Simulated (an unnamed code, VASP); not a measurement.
## Rb4BaSe3: VASP beside the unnamed code

```
CELL_PARAMETERS angstrom
6.51438 0.00000 0.00000
-3.25719 5.64162 0.00000
0.00000 0.00000 11.95325
ATOMIC_POSITIONS crystal
Rb 0.33333 0.66667 0.00000
Rb 0.66667 0.33333 0.00000
Rb 0.00000 0.00000 0.36366
Rb 0.00000 0.00000 0.63634
Ba 0.00000 0.00000 0.00000
Se 0.50000 0.00000 0.50000
Se 0.00000 0.50000 0.50000
Se 0.50000 0.50000 0.50000
```

Alike in both runs: functional PBE; k mesh 3 × 3 × 1; occupations gaussian, width 0.15 eV; no spin polarisation.

The unnamed code relaxed the structure, and its values are those at the end. VASP's run is a single point on that final structure, the one shown.

|  | VASP | unnamed code |
| --- | --- | --- |
| version | VASP 6.6.1 | unnamed code |
| potentials or method | VASP PAW PBE potentials, release 64 (Rb_sv, Ba_sv, Se) | scalar-relativistic, plane waves, PAW |
| plane-wave cutoff (eV) | 520 | 420 |
| valence electrons in the cell | 64 | 94 |

```csv
,VASP,unnamed code,unnamed code less VASP
gap on the k mesh at the Fermi level (eV),none,none,-
pressure (GPa),0.4,0.4,-0.02
rms of the force components (eV/Å),0.012,0.009,-0.0025
```

A gap of «none» marks a metal or a gap that the smearing closes. VASP's potentials hold 64 valence electrons a cell and the unnamed code's 94, so a difference there can come from the potentials and not from the codes.

The k mesh is coarse, so the values compare programs but aren't converged. Spin-orbit coupling is off throughout.

Cost of the runs:

|  | VASP | unnamed code |
| --- | --- | --- |
| wall time | not given | 98 s |
| run on | 1 core | 1 thread |
| processor | Intel Xeon Platinum 8259CL (Skylake/Cascade Lake) | Intel Xeon Platinum 8488C (Sapphire Rapids) |
| launch command | `mpirun -np 1 vasp_std > vasp.out` | `dft run input.yaml --threads 1 --pin off --max-ram 2560MiB --backend cpu --events-out ev --progress --plain --runs-dir out` |

Each run was timed once on a host shared with other jobs, which can slow it. The unnamed code's time covers its whole relaxation, of 13 steps. The unnamed code was a development build.
